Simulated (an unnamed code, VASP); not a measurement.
Two plane-wave programs on MgO

The input INCAR:

```
PREC     = Accurate       # precision mode
ENCUT    = 600            # plane-wave cutoff, eV
EDIFF    = 1E-6           # SCF threshold, eV
ISMEAR   = 0              # smearing method
SIGMA    = 0.1            # smearing width, eV
LREAL    = F              # projectors in reciprocal space
LASPH    = T              # aspherical terms in the spheres
NELM     = 80             # most SCF steps
ALGO     = Normal         # electronic algorithm
ISIF     = 3              # what is computed and relaxed
LWAVE    = F              # write WAVECAR
LCHARG   = F              # write CHGCAR
GGA      = PE             # functional
IBRION   = 2              # ionic algorithm
NSW      = 90             # ionic steps
EDIFFG   = -0.04          # ionic threshold
```

File KPOINTS:

```
Automatic mesh
0
Gamma
  6 6 8
```

POSCAR

```
MgO
1.0
    3.6416115100      0.0000000000      0.0000000000
    0.0000000000      3.6416115100      0.0000000000
    0.0000000000      0.0000000000      2.4136713000
Mg O
1 1
Direct
    0.5000000000      0.5000000000      0.0000000000
    0.0000000000      0.0000000000      0.0000000000
```

Input for the unnamed code:

```yaml
crystal:
  lattice:
    - [3.64161151, 0.0, 0.0]
    - [0.0, 3.64161151, 0.0]
    - [0.0, 0.0, 2.4136713]
  atoms:
    - { symbol: Mg, position: [0.5, 0.5, 0.0] }
    - { symbol: O, position: [0.0, 0.0, 0.0] }
basis:
  ecutwfc: 420
kpoints:
  mp_grid: { grid: [6, 6, 8] }
hamiltonian:
  xc: pbe
scf:
  occupations: { method: gaussian, width: 0.1 }
  lower_state_search: "off"
output:
  forces: true
  stress: true
  eigenvalues: true
relax:
  adjacent_minimum: "off"
  f_tol: 0.04
  max_steps: 70
  cell: { stress_tol: 0.4 }
```

Alike in both runs: task relaxation of cell and atoms; functional PBE; k mesh 6 × 6 × 8; occupations gaussian, width 0.1 eV; no spin polarisation.

```csv
,VASP,unnamed code
version,VASP 6.6.1,unnamed code
potentials or method,"VASP PAW PBE potentials, release 64 (Mg, O), cutoff 600 eV","scalar-relativistic, plane waves, PAW"
valence electrons in the cell,8,16
```

```csv
,VASP,unnamed code,unnamed code less VASP
"gap on the k mesh at the Fermi level, each at its own relaxed structure (eV)",1.48,2.09,+0.609
relaxed volume (Å³/atom),13.34,17.79,+4.451
relaxed cell length with the largest relative difference (Å),3.366,4.446,+1.0795
```

One of these differences is far larger than is usual between the two programs; its cause wasn't traced. VASP's potentials hold 8 valence electrons a cell and the unnamed code's 16, so a difference there can come from the potentials and not from the codes.

Noted on VASP's run: the volume moved by over 15 %.

How long it took:

|  | unnamed code | VASP |
| --- | --- | --- |
| wall time | 27 s | not given |
| run on | 1 thread | 1 core |
| processor | Arm Neoverse V2 | Intel Xeon Platinum 8488C (Sapphire Rapids) |
| launch command | `dft run input.yaml --threads 1 --pin off --max-ram 2560MiB --backend cpu --events-out ev --progress --plain --runs-dir out` | `mpirun -np 1 vasp_std > vasp.out` |

Each time is that of a single run on a shared host, so it is rough. The unnamed code's time covers its whole relaxation, of 25 steps. The unnamed code was a development build.
